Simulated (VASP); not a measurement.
Runs of VASP 6.6.1 on GdN. The structure is that of space group Fm-3m (No. 225), or close to it. The cells are those of the table. 

```csv
spin,cell,gap on the mesh (eV),pressure (GPa),moment (μB)
collinear,"a = 3.518 Å, angles 60.0°, 2 atoms",none,2.8,7.00
collinear,"a = 3.537 Å, angles 60.0°, 2 atoms",none,0.3,7.00
"collinear, ferromagnetic start","a = 3.537 Å, angles 60.0°, 2 atoms",none,0.3,7.00
"collinear, ferromagnetic start","a = 3.547 Å, angles 60.0°, 2 atoms",none,(a),7.00
```

Alike in all rows: task single point; level PBE+U; potentials or basis VASP PAW PBE potentials, release 64 (Gd, N); Gd f U = 6.0 eV; k mesh 8 × 8 × 8; cutoff (eV) 600; smearing gaussian 0.05 eV.

Problem. Estimate the missing entries.

Solution. (a) -0.8.

Caveats: spin-orbit coupling is left out, which moves the levels of the heavy elements; a cell with one magnetic atom can't hold antiferromagnetic order, which such compounds often take.

A k mesh can miss the band edges, and the runs leave out spin-orbit coupling on Gd.

A gap of «none» marks levels without a gap at the run's occupations.

Time and hardware: 4 timed runs behind this (PBE+U single point; inputs of 2 atoms) took 38 s to 2 min of wall time each, on one MPI rank of various AMD EPYC and Intel Xeon processors. Launch command: `mpirun -np 1 vasp_std > vasp.out`. The hosts were shared with other jobs.
